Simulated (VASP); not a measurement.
A run of VASP 6.6.1 is set up as follows.

INCAR

```
  ALGO = Normal
  EDIFF = 1E-7
  ENCUT = 520
  GGA = PE
  ISIF = 2
  ISMEAR = -1
  LASPH = T
  LCHARG = T
  LELF = T
  LREAL = Auto
  LVHAR = T
  LWAVE = F
  NBANDS = 70
  NELM = 100
  PREC = Accurate
  SIGMA = 0.05
```

The input KPOINTS:

```
k-points
0
Gamma
  1 1 1
```

File POSCAR:

```
H7C2Cl
1.0
    8.8022720000      0.0000000000      0.0000000000
    0.0000000000      8.8022720000      0.0000000000
    0.0000000000      0.0000000000      8.8022720000
C H Cl
8 28 4
Direct
    0.5351232046      0.9576618400      0.2246124637
    0.5062102148      0.2197955255      0.8617661440
    0.1352832541      0.5212063431      0.8068030618
    0.5259096742      0.7275167139      0.7463413991
    0.9815079561      0.8208335303      0.5422236441
    0.3456493960      0.5089367836      0.3330503761
    0.1199349441     -0.0001931320      0.8635270530
    0.0393648367      0.2868691174      0.3367426046
    0.6479236270      0.9410184098      0.1736142669
    0.4813075533      1.0429807213      0.1592429773
    0.5198657801      0.9938911227      0.3364245049
    0.4617217009      0.8539954230      0.2333034017
    0.5416896910      0.2287932025      0.7388660564
    0.5696938245      0.3125443067      0.9230003345
    0.5310787942      0.1143000353      0.9152977777
    0.3824807959      0.2286341526      0.8789094452
    0.1561415053      0.3992719153      0.8401921686
    0.0084182811      0.5461658081      0.8181637650
    0.1345561691      0.5241942080      0.6837780064
    0.2104115846      0.6154092943      0.8555063965
    0.4925092067      0.7778559899      0.8522345140
    0.5457341014      0.8247188908      0.6695884881
    0.4400113971      0.6556829873      0.6855502761
    0.6232936224      0.6601931865      0.7686992631
    0.9775771528      0.8818405066      0.4354557551
    0.9226481527      0.8950530045      0.6175678279
    1.0897072938      0.7771516263      0.5864735832
    0.3253932621      0.6049574473      0.4084968063
    0.3137939841      0.5327374569      0.2189207514
    0.3112946294      0.3978404666      0.3862752707
    0.1264559877      0.0424890301      0.9774862672
    0.0611546655     -0.1112326454      0.8714113811
    0.2200000182     -0.0190064565      0.8057124342
    0.0028742579      0.3751304209      0.4201188057
    0.1426222684      0.2380748970      0.3840485729
    0.0302989955      0.3217123943      0.2226811441
    0.8761260729      0.6422319147      0.5210245718
    0.5608097546      0.5018022620      0.3320051914
    0.0102587150      0.1301709377      0.7503858095
   -0.1154247449      0.1517335524      0.3298125757
```

Potentials or basis: VASP PAW PBE potentials, release 64 (C, H, Cl).

The run is started by

```console
$ cat potpaw_PBE.64/C/POTCAR potpaw_PBE.64/H/POTCAR potpaw_PBE.64/Cl/POTCAR > POTCAR
$ mpirun -np 1 vasp_gam > vasp.out
```

**Question.** Estimate the band gap on the k mesh.

**Answer.** 5.05 eV.

**Question.** What does it give for the largest force?

**Answer.** 2.761 eV/Å.

Stress tensor (GPa, compression positive):
```
-0.02 -0.70 -0.35
-0.70 -0.34  0.22
-0.35  0.22  1.25
```

Caveat: the k points lie up to 0.71 Å⁻¹ apart.

Time and hardware: the PBE single point behind this (40 atoms in its input) needed 70 s of wall time on one MPI rank of AMD EPYC 9R45 (Zen 5). The host was shared, so the time is rough.
